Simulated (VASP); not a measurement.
Wanted: the native input for a VASP 6.6.1 run.

* Task: single point
* Functional: PBE
* Potentials or basis: VASP PAW PBE potentials, release 64 (W_sv)
* Cutoff: 520 eV
* k mesh: 1 × 1 × 26
* Occupations: gaussian, width 0.05 eV
* Spin: collinear spin
* Starting moments: [1.5] μB
* Dipole correction: no
* Further INCAR settings: ALGO = Normal; EDIFF = 1e-06; NBANDS = 17

The structure of W lies in POSCAR:

```
W
1.0
    9.0000000000      0.0000000000      0.0000000000
    0.0000000000      9.3000000000      0.0000000000
    0.0000000000      0.0000000000      2.2821947672
W
1
Direct
    0.5000000000      0.5000000000      0.0000000000
```

The input as run:

INCAR

```
PREC     = Accurate       # precision mode
ENCUT    = 520            # plane-wave cutoff, eV
EDIFF    = 1E-6           # SCF threshold, eV
ISMEAR   = 0              # smearing method
SIGMA    = 0.05           # smearing width, eV
LREAL    = False          # projectors in reciprocal space
LASPH    = True           # aspherical terms in the spheres
NELM     = 150            # most SCF steps
ALGO     = Normal         # electronic algorithm
ISIF     = 2              # what is computed and relaxed
LWAVE    = False          # write WAVECAR
LCHARG   = False          # write CHGCAR
ISPIN    = 2              # spin polarisation
MAGMOM   = 1.5            # initial moments
LORBIT   = 11             # projections on sites
LMAXMIX  = 4              # l up to which the mixer works
GGA      = PE             # functional
NBANDS   = 17             # bands
```

KPOINTS

```
regular mesh
0
Gamma
  1 1 26
```

Potentials or basis: VASP PAW PBE potentials, release 64 (W_sv).

Launch:

```sh
$ cat potpaw_PBE.64/W_sv/POTCAR > POTCAR
$ mpirun -np 1 vasp_std > vasp.out
```

Results of the run:

```
Net moment                                            : 0.15 μB per cell
Site moments                                          : W +0.09 μB
Valence electrons inside the program's atomic spheres : W 12.17
```

Wall time 110 s on 1 thread of Intel(R) Xeon(R) Platinum 8259CL CPU @ 2.50GHz (Skylake/Cascade Lake), on a shared host, peak memory 0.37 GiB.
